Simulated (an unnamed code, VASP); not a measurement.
**One calculation of Co, two programs**

File INCAR:

```
PREC = Accurate
ENCUT = 690
EDIFF = 1E-6
ISMEAR = -1
SIGMA = 0.1
LREAL = False
LASPH = True
NELM = 120
ALGO = Normal
ISIF = 2
LWAVE = False
LCHARG = False
GGA = PE
NBANDS = 32
GGA_COMPAT = False
```

KPOINTS

```
Automatic mesh
0
Gamma
  11 11 15
```

File POSCAR:

```
Co
1.0
    3.8567457553      0.0000000000      0.0000000000
   -1.9283728777      3.3400398000      0.0000000000
    0.0000000000      0.0000000000      2.3640229187
Co
3
Direct
    0.0000000000      0.0000000000      0.0000000000
    0.3333333333      0.6666666667      0.5000000000
    0.6666666667      0.3333333333      0.5000000000
```

Input for the unnamed code:

```yaml
crystal:
  lattice:
    - [3.8567457553, 0.0, 0.0]
    - [-1.9283728777, 3.3400398, 0.0]
    - [0.0, 0.0, 2.3640229187]
  atoms:
    - { symbol: Co, position: [0.0, 0.0, 0.0] }
    - { symbol: Co, position: [0.3333333333, 0.6666666667, 0.5] }
    - { symbol: Co, position: [0.6666666667, 0.3333333333, 0.5] }
hamiltonian:
  xc: pbe
  pseudopotentials:
    kind: paw
    paw:
      Co: "pseudopotentials/Co.paw"
basis:
  ecutwfc: 420
  fft_grid_basis: typed
kpoints:
  mp_grid: { grid: [11, 11, 15], shift: [0, 0, 0] }
magnetization:
  spin_polarized: false
scf:
  occupations: { method: fermi_dirac, width: 0.1 }
  lower_state_search: "off"
output:
  stress: true
```

Alike in both runs: task single point; functional PBE; k mesh 11 × 11 × 15; occupations fermi-dirac, width 0.1 eV; no spin polarisation.

```csv
,VASP,unnamed code
version,VASP 6.6.1,unnamed code
potentials or method,"VASP PAW PBE potentials, release 64 (Co_sv)","plane waves (420 eV) with PAW, scalar-relativistic"
plane-wave cutoff (eV),690,420
valence electrons in the cell,51,51
```

```tsv
	VASP	unnamed code	unnamed code less VASP
pressure (GPa)	9.3	10.7	+1.40
traceless stress, the component that is largest in VASP (GPa)	-0.20	-0.18	+0.020
```

The functional is the same, so the differences come from potentials, cutoffs and numerics.

Time and hardware:

- unnamed code: 12 s of wall time on 1 thread of an Intel Xeon Platinum 8259CL (Skylake/Cascade Lake), started by `dft run input.yaml --threads 1 --pin off --max-ram 3584MiB --backend cpu --events-out ev --progress --plain --runs-dir out`.

Each run was timed once on a shared host, so it is rough. A time includes anything else that the run computed. The unnamed code was a development build.
